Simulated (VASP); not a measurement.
C, 4 atoms in the cell. The cell holds a slab with vacuum, 4 atoms: a = 2.466 Å, b = 2.466 Å, c = 17.500 Å, α = 90.00°, β = 90.00°, γ = 120.00°. 

| Quantity | Value |
| --- | --- |
| Program | VASP 6.6.1 |
| Task | single point |
| Functional | PBEsol |
| Dispersion | D3(BJ) |
| Potentials or basis | VASP PAW PBE potentials, release 64 (C) |
| Cutoff | 520 eV |
| k mesh | 15 × 15 × 1 |
| Occupations | gaussian, width 0.1 eV |
| Spin | no spin polarisation |
| Dipole correction | yes |
| Further INCAR settings | ALGO = Normal; EDIFF = 1e-06; NBANDS = 16; NELMDL = -8 |

Potentials or basis: VASP PAW PBE potentials, release 64 (C).

Run with:

```console
$ cat potpaw_PBE.64/C/POTCAR > POTCAR
$ mpirun -np 1 vasp_std > vasp.out
```

Hardware: 1 thread of Intel(R) Xeon(R) Processor (Emerald Rapids) (shared host).

Question: Estimate the wall time of this run.

Answer: Run time: 72 s on 1 thread of Intel(R) Xeon(R) Processor (Emerald Rapids), on a shared host, peak memory 0.2 GiB. Counts: scf iterations 22, k points 27.
